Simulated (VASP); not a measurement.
# BP (F-43m) in VASP: a series of runs, part 2 of 2

VASP 6.6.1.

### Step 4. Vibrations by perturbation theory, LDA

Input file INCAR:

```
ALGO = Normal
EDIFF = 1E-8
ENCUT = 500
GGA = CA
GGA_COMPAT = F
IBRION = 8
ISIF = 2
ISMEAR = 0
LASPH = T
LCHARG = F
LEPSILON = T
LREAL = F
LWAVE = F
NELM = 120
NSW = 1
PREC = Accurate
SIGMA = 0.01
```

Input file KPOINTS:

```
k-points
0
Gamma
  8 8 8
```

Input file POSCAR:

```
BP
1.0
    0.0000000000      2.2675000000      2.2675000000
    2.2675000000      0.0000000000      2.2675000000
    2.2675000000      2.2675000000      0.0000000000
B P
1 1
Direct
    0.0000000000      0.0000000000      0.0000000000
    0.2500000000      0.2500000000      0.2500000000
```

Potentials or basis: VASP PAW LDA potentials, release 64 (B, P).

Run with:

```
$ cat potpaw_LDA.64/B/POTCAR potpaw_LDA.64/P/POTCAR > POTCAR
$ mpirun -np 1 vasp_std > vasp.out
```

OUTCAR:

```text
EDIFF = 1E-8
   ENCUT = 500
   GGA = CA
   IBRION = 8
   ISIF = 2
   ISMEAR = 0
   LASPH = T
   LEPSILON = T
   LREAL = F
   NELM = 120
   NSW = 1
   PREC = Accurate

 ion  position               nearest neighbor table
   1  0.000  0.000  0.000-   2 1.96   2 1.96   2 1.96   2 1.96
   2  0.250  0.250  0.250-   1 1.96   1 1.96   1 1.96   1 1.96

  LATTYP: Found a face centered cubic cell.
 ALAT       =     4.5350000000

  Lattice vectors:

 A1 = (   0.0000000000,   2.2675000000,   2.2675000000)
 A2 = (   2.2675000000,   0.0000000000,   2.2675000000)
 A3 = (   2.2675000000,   2.2675000000,   0.0000000000)

Analysis of symmetry for initial positions (statically):
=====================================================================
 Subroutine PRICEL returns:
 Original cell was already a primitive cell.

 Routine SETGRP: Setting up the symmetry group for a
 face centered cubic supercell.

 Subroutine GETGRP returns: Found 24 space group operations
 (whereof 24 operations were pure point group operations)
 out of a pool of 48 trial point group operations.

The static configuration has the point symmetry T_d .

Analysis of symmetry for dynamics (positions and initial velocities):
=====================================================================
 Subroutine PRICEL returns:
 Original cell was already a primitive cell.

 Routine SETGRP: Setting up the symmetry group for a
 face centered cubic supercell.

 Subroutine GETGRP returns: Found 24 space group operations
 (whereof 24 operations were pure point group operations)
 out of a pool of 48 trial point group operations.

The dynamic configuration has the point symmetry T_d .

 Subroutine INISYM returns: Found 24 space group operations
 (whereof 24 operations are pure point group operations),
 and found     1 'primitive' translations

----------------------------------------------------------------------------------------

                                     Primitive cell

  volume of cell :      23.3170

  direct lattice vectors                    reciprocal lattice vectors
     0.000000000  2.267500000  2.267500000    -0.220507166  0.220507166  0.220507166
     2.267500000  0.000000000  2.267500000     0.220507166 -0.220507166  0.220507166
     2.267500000  2.267500000  0.000000000     0.220507166  0.220507166 -0.220507166

  length of vectors
     3.206729253  3.206729253  3.206729253     0.381929616  0.381929616  0.381929616

  position of ions in fractional coordinates (direct lattice)
     0.000000000  0.000000000  0.000000000
[... 452 lines left out ...]

 PIEZOELECTRIC TENSOR FIELD DIRECTION 3  (C/m^2)
 -----------------------------------------------------------------------------
    -0.00021  0.12502  0.00000
     0.12502 -0.00021  0.00000
     0.00000  0.00000 -0.00018

--------------------------------------- Ionic step        4  -------------------------------------------

------------------------ aborting loop because EDIFF is reached ----------------------------------------

[... ionic steps 5 to 6 ...]

--------------------------------------- Ionic step        7  -------------------------------------------

 Free energy of the ion-electron system (eV)
  ---------------------------------------------------
  ---------------------------------------------------
  free energy    TOTEN  =        -0.04127454 eV

  energy without entropy =       -0.04127454

------------------------ aborting loop because EDIFF is reached ----------------------------------------

 INTERNAL STRAIN TENSOR  FOR ION    2  DIRECTION 1   (eV/Angst):
 -----------------------------------------------------------------------------
     0.00613  0.00000  0.00000
     0.00000  0.00016 -6.21421
     0.00000 -6.21421  0.00016

 MACROSCOPIC STATIC DIELECTRIC TENSOR (including local field effects in DFT)
 ------------------------------------------------------
           9.532164    -0.000000    -0.000000
          -0.000000     9.532164     0.000000
          -0.000000     0.000000     9.532164
 ------------------------------------------------------

 PIEZOELECTRIC TENSOR (including local field effects)  for field in x, y, z        (e  Angst)
          XX          YY          ZZ          XY          YZ          ZX
  --------------------------------------------------------------------------------
  x     0.00000    -0.00000     0.00000     0.00000     0.17594     0.00000
  y     0.00000     0.00000     0.00000     0.00000     0.00000     0.17594
  z     0.00000     0.00000    -0.00000     0.17594     0.00000     0.00000

 PIEZOELECTRIC TENSOR (including local field effects)  for field in x, y, z        (C/m^2)
          XX          YY          ZZ          XY          YZ          ZX
  --------------------------------------------------------------------------------
  x     0.00000    -0.00000     0.00000     0.00000     0.12089     0.00000
  y     0.00000     0.00000     0.00000     0.00000     0.00000     0.12089
  z     0.00000     0.00000    -0.00000     0.12089     0.00000     0.00000

 BORN EFFECTIVE CHARGES (including local field effects) (in |e|, cummulative output)
 ---------------------------------------------------------------------------------
 ion    1
    1    -0.52380    -0.00000    -0.00000
    2    -0.00000    -0.52380    -0.00000
    3    -0.00000     0.00000    -0.52380
 ion    2
    1     0.52380     0.00000     0.00000
    2     0.00000     0.52380     0.00000
    3     0.00000     0.00000     0.52380

 INTERNAL STRAIN TENSOR FOR ION    2 for displacements in x,y,z  (eV/Angst):
          X           Y           Z          XY          YZ          ZX
  --------------------------------------------------------------------------------
  x     0.00000     0.00000     0.00000     0.00000    -6.21421     0.00000
  y    -0.00000     0.00000    -0.00000     0.00000     0.00000    -6.21421
  z     0.00000     0.00000     0.00000    -6.21421     0.00000     0.00000

 SECOND DERIVATIVES (NOT SYMMETRIZED)
 ------------------------------------
               1X          1Y          1Z          2X          2Y          2Z
  1X   -18.640806    0.000000    0.000000   18.640806    0.000000    0.000000
  1Y     0.000000  -18.640806    0.000000    0.000000   18.640806    0.000000
  1Z     0.000000    0.000000  -18.640806    0.000000    0.000000   18.640806
  2X    18.646048    0.000000    0.000000  -18.646048    0.000000    0.000000
  2Y     0.000000   18.646048    0.000000    0.000000  -18.646048    0.000000
  2Z     0.000000    0.000000   18.646048    0.000000    0.000000  -18.646048

 Eigenvectors and eigenvalues of the dynamical matrix
 ----------------------------------------------------

   1 f  =   23.843911 THz   149.815711 2PiTHz  795.347258 cm-1    98.610448 meV
             X         Y         Z           dx          dy          dz
      0.000000  0.000000  0.000000     0.860940    0.000000    0.000000
      1.133750  1.133750  1.133750    -0.508707    0.000000    0.000000
[... 21 lines left out ...]
   6 f/i=    0.001468 THz     0.009225 2PiTHz    0.048974 cm-1     0.006072 meV
             X         Y         Z           dx          dy          dz
      0.000000  0.000000  0.000000    -0.383385    0.302004    0.143503
      1.133750  1.133750  1.133750    -0.648843    0.511113    0.242865

--------------------------------------------------------------------------------------------------------

 MACROSCOPIC STATIC DIELECTRIC TENSOR IONIC CONTRIBUTION
 ------------------------------------------------------
           0.114210    -0.000000    -0.000000
          -0.000000     0.114210     0.000000
          -0.000000     0.000000     0.114210
 ------------------------------------------------------

 ELASTIC MODULI CONTR FROM IONIC RELAXATION (kBar)
 Direction    XX          YY          ZZ          XY          YZ          ZX
 --------------------------------------------------------------------------------
 XX          -0.0000     -0.0000     -0.0000      0.0000      0.0000     -0.0000
 YY          -0.0000     -0.0000     -0.0000      0.0000      0.0000     -0.0000
 ZZ          -0.0000     -0.0000     -0.0000      0.0000      0.0000     -0.0000
 XY           0.0000      0.0000      0.0000   -152.2879      0.0000     -0.0000
 YZ           0.0000      0.0000      0.0000      0.0000   -152.2879      0.0000
 ZX          -0.0000     -0.0000     -0.0000     -0.0000      0.0000   -152.2879
 --------------------------------------------------------------------------------

 PIEZOELECTRIC TENSOR IONIC CONTR  for field in x, y, z        (C/m^2)
          XX          YY          ZZ          XY          YZ          ZX
  --------------------------------------------------------------------------------
  x     0.00000     0.00000     0.00000     0.00000    -0.12410     0.00000
  y    -0.00000    -0.00000    -0.00000    -0.00000     0.00000    -0.12410
  z     0.00000     0.00000     0.00000    -0.12410     0.00000    -0.00000
```

Run time: 82 s. Hardware: 1 thread of Intel Xeon (Emerald Rapids), shared host; peak memory 0.16 GiB.

What came out:

```
Electronic dielectric tensor (diagonal)                 : 9.53
Born charges (mean of the diagonal)                     : B -0.52; P +0.52 e
Highest phonon frequency at Γ, LO-TO splitting left out : 795 cm⁻¹
```

Phonon frequencies in cm⁻¹ (negative: imaginary):
```tsv
q point	frequencies
(0.000, 0.000, 0.000)	0 0 0 795 795 795
```

Electronic dielectric tensor:
```
9.53 0.00 0.00
0.00 9.53 0.00
0.00 0.00 9.53
```

Born effective charge tensors (e):
atom 1, B
```
-0.52  0.00  0.00
 0.00 -0.52  0.00
 0.00  0.00 -0.52
```
atom 2, P
```
0.52 0.00 0.00
0.00 0.52 0.00
0.00 0.00 0.52
```

Caveat: the cell stands under pressure or tension, which shifts response properties.
